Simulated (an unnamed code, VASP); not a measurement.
# One calculation of MoS2, two programs

INCAR

```
PREC     = Accurate       # precision mode
ENCUT    = 400            # plane-wave cutoff, eV
EDIFF    = 1E-6           # SCF threshold, eV
ISMEAR   = 0              # smearing method
SIGMA    = 0.04           # smearing width, eV
LREAL    = False          # projectors in reciprocal space
LASPH    = True           # aspherical terms in the spheres
NELM     = 120            # most SCF steps
ALGO     = Normal         # electronic algorithm
ISIF     = 2              # what is computed and relaxed
LWAVE    = False          # write WAVECAR
LCHARG   = True           # write CHGCAR
LDIPOL   = True         
IDIPOL   = 3            
DIPOL    = 0.5 0.5 0.370
GGA      = PS             # functional
LELF     = True           # ELF
LVHAR    = True         
LVACPOTAV= True         
NBANDS   = 64             # bands
GGA_COMPAT= False        
NELMDL   = -8
```

The input KPOINTS:

```
Automatic mesh
0
Gamma
  6 6 1
```

File POSCAR:

```
MoS2
1.0
    6.2874212215      0.0000000000      0.0000000000
   -3.1437106108      5.4450665021      0.0000000000
    0.0000000000      0.0000000000     24.6200000000
S Mo
8 4
Direct
    0.3333333333      0.1666666667      0.3068229209
    0.3333394528      0.6664763941      0.3068259191
    0.8331473794      0.1662824324      0.3068229641
    0.8335330004      0.6664790474      0.3068228980
    0.3332929516      0.1668464229      0.4333196102
    0.3333397515      0.6664762347      0.4334101635
    0.8329678566      0.1660613031      0.4333195732
    0.8337547997      0.6665208682      0.4333190053
    0.1664718178      0.3331871169      0.3700825605
    0.1669165775      0.8333426976      0.3700825049
    0.6666710586      0.3331424639      0.3700814842
    0.6666284823      0.8328991528      0.3700824865
```

Input for the unnamed code:

```yaml
crystal:
  lattice:
    - [6.28742088, 0.0, 0.0]
    - [-3.14371044, 5.4450662064, 0.0]
    - [0.0, 0.0, 24.62]
  atoms:
    - { symbol: S, position: [0.3333333333, 0.1666666667, 0.306822913] }
    - { symbol: S, position: [0.333339453, 0.6664763948, 0.3068259111] }
    - { symbol: S, position: [0.8331473798, 0.1662824338, 0.3068229562] }
    - { symbol: S, position: [0.8335330006, 0.6664790482, 0.3068228901] }
    - { symbol: Mo, position: [0.1664718182, 0.3331871179, 0.370082555] }
    - { symbol: Mo, position: [0.1669165776, 0.833342698, 0.3700824994] }
    - { symbol: Mo, position: [0.6666710587, 0.3331424649, 0.3700814788] }
    - { symbol: Mo, position: [0.6666284823, 0.8328991539, 0.370082481] }
    - { symbol: S, position: [0.3332929512, 0.1668464231, 0.4333196072] }
    - { symbol: S, position: [0.3333397518, 0.6664762354, 0.4334101603] }
    - { symbol: S, position: [0.8329678574, 0.1660613044, 0.4333195702] }
    - { symbol: S, position: [0.8337547996, 0.6665208697, 0.4333190024] }
basis:
  ecutwfc: 420
kpoints:
  mp_grid: { grid: [6, 6, 1] }
hamiltonian:
  xc: pbesol
  pseudopotentials: { kind: paw, paw: { folder: soft_1 } }
scf:
  occupations: { method: gaussian, width: 0.04 }
  n_extra_bands: 10
  max_iter: 160
output:
  forces: true
  eigenvalues: true
efield:
  axis: 3
  dipole_correction: true
```

Alike in both runs: task single point; functional PBEsol; k mesh 6 × 6 × 1; occupations gaussian, width 0.04 eV; no spin polarisation.

|  | VASP | unnamed code |
| --- | --- | --- |
| version | VASP 6.6.1 | unnamed code |
| potentials or method | VASP PAW PBE potentials, release 64 (S, Mo_sv) | scalar-relativistic, plane waves, PAW |
| plane-wave cutoff (eV) | 400 | 420 |
| valence electrons in the cell | 104 | 104 |

VASP gave:

| Item | Value |
| --- | --- |
| gap on the k mesh at the Fermi level (eV) | 1.80 |
| least direct gap on the mesh (eV) | 1.80 |
| rms of the force components (eV/Å) | 0.006 |

Q: What did the unnamed code give for the same quantities?

A: gap on the k mesh at the Fermi level (eV): 1.79; least direct gap on the mesh (eV): 1.79; rms of the force components (eV/Å): 0.006.

VASP's potentials were made for PBE, not for PBEsol, and the unnamed code warns of the same on its side. The unnamed code's warnings: structure snapped to symmetry.

Run times:

- unnamed code: 9.7 s of wall time on 4 threads of an Intel Xeon 6975P-C (Granite Rapids), started by `dft run input.yaml --threads 4 --pin off --max-ram 11264MiB --backend cpu --events-out ev --progress --plain --runs-dir out`.

Each time is that of a single run on a shared host, so it is rough. A time includes anything else that the run computed. The unnamed code was a development build. These times show the scale of the cost.
